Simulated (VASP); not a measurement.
Be:

```
CELL_PARAMETERS angstrom
2.07000 0.00000 0.00000
0.00000 2.07000 0.00000
0.00000 0.00000 2.07000
ATOMIC_POSITIONS crystal
Be 0.00000 0.00000 0.00000
```

This isn't the form of Be at room conditions, which is hcp.

| Property | Result |
| --- | --- |
| Program | VASP 6.6.1 |
| Task | relaxation of cell and atoms |
| Functional | LDA |
| Potentials or basis | VASP PAW LDA potentials, release 64 (Be) |
| Cutoff | 600 eV |
| k mesh | 22 × 22 × 22 |
| Occupations | gaussian, width 0.05 eV |
| Spin | no spin polarisation |

At the start: pressure 10.0 GPa; volume 8.87 Å³/atom.

Question: Where does the relaxation end?

Answer: Over 4 steps the energy falls by 28.4 meV/atom and the volume is 9.85 Å³/atom (+11.0 %); space group Pm-3m (No. 221, to 0.1 Å) before and after.

The path:
```tsv
step	energy change (eV)	largest force (eV/Å)	pressure (GPa)	volume (Å³)
1	0.0000	0.0000	9.99	8.87
2	-0.0267	0.0000	2.17	9.60
3	-0.0284	0.0000	-0.21	9.87
4	-0.0284	0.0000	0.00	9.85
```

Final structure:
```
Be
1.0
     2.14341    0.00000    0.00000
     0.00000    2.14341    0.00000
     0.00000    0.00000    2.14341
Be
1
Direct
  0.00000 0.00000 0.00000
```

The LDA cell relaxation behind this needed 31 s on one MPI rank of Intel Xeon 8481C. Command: `mpirun -np 1 vasp_std > vasp.out`. The host was shared with other jobs, which can slow a run.
